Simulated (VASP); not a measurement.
# Be24Cl: single point with LDA

The system is Be24Cl, a slab with vacuum.

```
Be Cl
1.0
     4.45243    0.00000    0.00000
     0.00000    7.03315    0.00000
     0.00000    0.00000   19.79987
Be Cl
24 1
Cartesian
  0.0000 2.6374 4.0000
  0.0000 6.1540 4.0000
  2.2262 2.6374 4.0000
  2.2262 6.1540 4.0000
  1.1131 0.8791 4.6427
  1.1131 4.3957 4.6427
  3.3393 0.8791 4.6427
  3.3393 4.3957 4.6427
  1.1131 2.6374 5.9280
  1.1131 6.1540 5.9280
  3.3393 2.6374 5.9280
  3.3393 6.1540 5.9280
  0.0000 0.8791 6.4577
  0.0000 4.3957 6.4577
  2.2262 0.8791 6.4577
  2.2262 4.3957 6.4577
  0.0000 2.6374 7.8599
  0.0000 6.1540 7.8599
  2.2262 2.6374 7.8599
  2.2262 6.1540 7.8599
  1.1131 0.8791 8.2999
  1.1131 4.3957 8.2999
  3.3393 0.8791 8.2999
  3.3393 4.3957 8.2999
  1.1131 2.6374 9.7998
```

* Program: VASP 6.6.1
* Task: single point
* Functional: LDA
* Potentials or basis: VASP PAW LDA potentials, release 64 (Be, Cl)
* Cutoff: 520 eV
* k mesh: 6 × 4 × 1
* Occupations: gaussian, width 0.1 eV
* Spin: no spin polarisation
* Dipole correction: yes
* Further INCAR settings: LREAL = Auto; ALGO = Normal; EDIFF = 1e-06; NBANDS = 46

* Largest force: 0.894 eV/Å
* Band gap on the k mesh: zero (an odd number of electrons rules out a gap without spin polarisation)

Forces on the atoms (eV/Å):
```
Be   0.101  0.000  0.542
Be  -0.167  0.000  0.525
Be  -0.101  0.000  0.542
Be   0.167  0.000  0.525
Be   0.000  0.090 -0.586
Be   0.000 -0.090 -0.586
Be   0.000 -0.072 -0.786
Be   0.000  0.072 -0.786
Be   0.000  0.000  0.285
Be   0.000  0.000  0.110
Be   0.000  0.000 -0.401
Be   0.000  0.000  0.385
Be   0.064  0.104  0.180
Be   0.064 -0.104  0.180
Be  -0.064  0.104  0.180
Be  -0.064 -0.104  0.180
Be  -0.884  0.000 -0.134
Be  -0.037  0.000  0.159
Be   0.884  0.000 -0.134
Be   0.037  0.000  0.159
Be   0.000 -0.525  0.207
Be   0.000  0.525  0.207
Be   0.000 -0.234 -0.476
Be   0.000  0.234 -0.476
Cl   0.000  0.000  0.000
```

Levels at points of the mesh, in eV from the Fermi level:
```csv
k point,band 24,band 25,band 26,band 27,band 28,band 29,band 30,band 31
"(0.00, 0.00, 0.00)",-2.58,-1.29,-1.26,-0.27,0.22,0.29,0.61,1.00
"(0.50, 0.00, 0.00)",-1.54,-0.75,0.10,0.42,0.47,0.96,1.26,1.26
"(0.00, 0.50, 0.00)",-1.92,-1.33,-1.15,-1.10,-0.35,0.21,0.25,1.10
"(0.50, 0.50, 0.00)",-1.58,-0.71,-0.55,-0.09,0.09,0.18,0.27,0.54
```

Wall time 9.1 min on 1 thread of Intel(R) Xeon(R) 6975P-C (Granite Rapids) (shared host), peak memory 0.59 GiB.
